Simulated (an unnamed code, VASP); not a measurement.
**Ta: VASP beside the unnamed code**

```
Ta
1.0
    -1.65128    1.65128   -1.65128
    -1.65128   -1.65128    1.65128
     0.00000    7.15566    6.05458
Ta
4
Direct
  0.85414 0.14586 0.87500
  0.47916 0.52084 0.12500
  0.93749 0.06251 0.37500
  0.39581 0.60419 0.62500
```

Alike in both runs: task single point; functional PBEsol; k mesh 17 × 17 × 5; occupations gaussian, width 0.15 eV; no spin polarisation.

|  | VASP | unnamed code |
| --- | --- | --- |
| version | VASP 6.6.1 | unnamed code |
| potentials or method | VASP PAW PBE potentials, release 64 (Ta_pv) | scalar-relativistic, plane waves, PAW |
| plane-wave cutoff (eV) | 520 | 420 |
| valence electrons in the cell | 44 | 52 |

|  | VASP | unnamed code | unnamed code less VASP |
| --- | --- | --- | --- |
| gap on the k mesh at the Fermi level (eV) | none | none | - |
| pressure (GPa) | -2.3 | -2.5 | -0.16 |
| traceless stress, the component that is largest in VASP (GPa) | 2.40 | 2.41 | +0.006 |
| rms of the force components (eV/Å) | 0.263 | 0.263 | 0.0000 |

VASP's potentials were made for PBE, not for PBEsol. Atom by atom the forces differ by 0.000 eV/Å (rms over components). A gap of «none» marks a metal or a gap that the smearing closes. The functional is the same, so the differences come from potentials, cutoffs and numerics. VASP's potentials hold 44 valence electrons a cell and the unnamed code's 52, so a difference there can come from the potentials and not from the codes.

Neither program's run includes spin-orbit coupling.

Cost of the runs:

- unnamed code: 20 s of wall time on 2 threads of an Intel Xeon Platinum 8259CL (Skylake/Cascade Lake), started by `dft run input.yaml --threads 2 --pin off --max-ram 5120MiB --backend cpu --events-out ev --progress --plain --runs-dir out`.

Each time is that of a single run on a host shared with other jobs, which can slow it. A time includes anything else that the run computed. The unnamed code was a development build. These times show the scale of the cost.
